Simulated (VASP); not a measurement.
Wanted: the native input for a VASP 6.6.1 run.

| Quantity | Value |
| --- | --- |
| Task | single point |
| Functional | PBE |
| Potentials or basis | VASP PAW PBE potentials, release 64 (Mg, S) |
| Cutoff | 600 eV |
| k mesh | 4 × 4 × 4 |
| Occupations | gaussian, width 0.01 eV |
| Spin | no spin polarisation |
| Dipole correction | no |
| Further INCAR settings | ALGO = Normal; EDIFF = 1e-06; NBANDS = 11 |

The structure of MgS lies in POSCAR:

```
MgS
1.0
    0.0000000000      2.8308768389      2.8308768389
    2.8308768389      0.0000000000      2.8308768389
    2.8308768389      2.8308768389      0.0000000000
Mg S
1 1
Direct
    0.0000000000      0.0000000000      0.0000000000
    0.2500000000      0.2500000000      0.2500000000
```

One way to write it, as run:

INCAR

```
SYSTEM = MgS
  PREC = Accurate
  ENCUT = 600
  EDIFF = 1E-6
  ISMEAR = 0
  SIGMA = 0.01
  LREAL = .False.
  LASPH = .True.
  NELM = 120
  ALGO = Normal
  ISIF = 2
  LWAVE = .False.
  LCHARG = .False.
  GGA = PE
  NBANDS = 11
  GGA_COMPAT = .False.
```

KPOINTS

```
Automatic mesh
0
Gamma
  4 4 4
  0 0 0
```

Potentials or basis: VASP PAW PBE potentials, release 64 (Mg, S).

Launch:

```bash
$ cat potpaw_PBE.64/Mg/POTCAR potpaw_PBE.64/S/POTCAR > POTCAR
$ mpirun -np 1 vasp_std > vasp.out
```

It gave:

```
Pressure               : 1.0 GPa
Band gap on the k mesh : 3.45 eV, direct
```

Caveat: the k points lie up to 0.48 Å⁻¹ apart.

It took 14 s on 1 thread of Intel Xeon 8259CL (shared host), peak memory 0.17 GiB.
